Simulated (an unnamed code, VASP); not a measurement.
Two plane-wave programs on Mg

```
CELL_PARAMETERS angstrom
5.11199 0.00000 0.00000
-2.55599 4.42711 0.00000
0.00000 0.00000 4.73459
ATOMIC_POSITIONS crystal
Mg 0.00000 0.00000 0.50000
```

Alike in both runs: task single point; functional PBE; k mesh 9 × 9 × 8; occupations gaussian, width 0.1 eV; no spin polarisation.

|  | VASP | unnamed code |
| --- | --- | --- |
| version | VASP 6.6.1 | unnamed code |
| potentials or method | VASP PAW PBE potentials, release 64 (Mg), cutoff 520 eV | scalar-relativistic, plane waves, PAW |
| valence electrons in the cell | 2 | 10 |

|  | VASP | unnamed code | unnamed code less VASP |
| --- | --- | --- | --- |
| gap on the k mesh at the Fermi level (eV) | 0.92 | 0.92 | -0.001 |

With one functional, cell and mesh, what is left measures potentials, basis and numerics. VASP's potentials hold 2 valence electrons a cell and the unnamed code's 10, so a difference there can come from the potentials and not from the codes.

How long it took:

|  | VASP | unnamed code |
| --- | --- | --- |
| wall time | not given | 1.9 s |
| run on | 1 core | 2 threads |
| processor | Intel Xeon 8259CL | Arm Neoverse V2 |
| launch command | `mpirun -np 1 vasp_std > vasp.out` | `dft run input.yaml --threads 2 --pin off --max-ram 4096MiB --backend cpu --events-out ev --progress --plain --runs-dir out` |

Each time is that of a single run on a host shared with other jobs, which can slow it. A time includes anything else that the run computed. The unnamed code was a development build.
